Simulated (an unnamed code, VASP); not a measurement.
## La in VASP and in the unnamed code

```
CELL_PARAMETERS angstrom
3.81961 0.00000 0.00000
-1.90981 3.30788 0.00000
0.00000 0.00000 12.31901
ATOMIC_POSITIONS crystal
La 0.66667 0.33333 0.25000
La 0.33333 0.66667 0.75000
La 0.00000 0.00000 0.50000
La 0.00000 0.00000 0.00000
```

Alike in both runs: task single point; functional PBEsol; k mesh 8 × 8 × 3; occupations fermi-dirac, width 0.05 eV; no spin polarisation.

|  | VASP | unnamed code |
| --- | --- | --- |
| version | VASP 6.6.1 | unnamed code |
| potentials or method | VASP PAW PBE potentials, release 64 (La) | unnamed-code PAW |
| plane-wave cutoff (eV) | 520 | 420 |
| valence electrons in the cell | 44 | 44 |

|  | VASP | unnamed code | unnamed code less VASP |
| --- | --- | --- | --- |
| gap on the k mesh at the Fermi level (eV) | none | none | - |
| pressure (GPa) | -3.1 | -3.1 | -0.02 |

VASP's potentials were made for PBE, not for PBEsol. A gap of «none» marks a metal or a gap that the smearing closes. The functional is the same, so the differences come from potentials, cutoffs and numerics.

Neither program's run includes spin-orbit coupling.

Time and hardware:

- unnamed code: 4.5 s of wall time on 2 threads of an Arm Neoverse V2, started by `dft run input.yaml --threads 2 --pin off --max-ram 5632MiB --backend cpu --events-out ev --progress --plain --runs-dir out`.

Each run was timed once on a shared host, so it is rough. A time includes anything else that the run computed. The unnamed code was a development build.
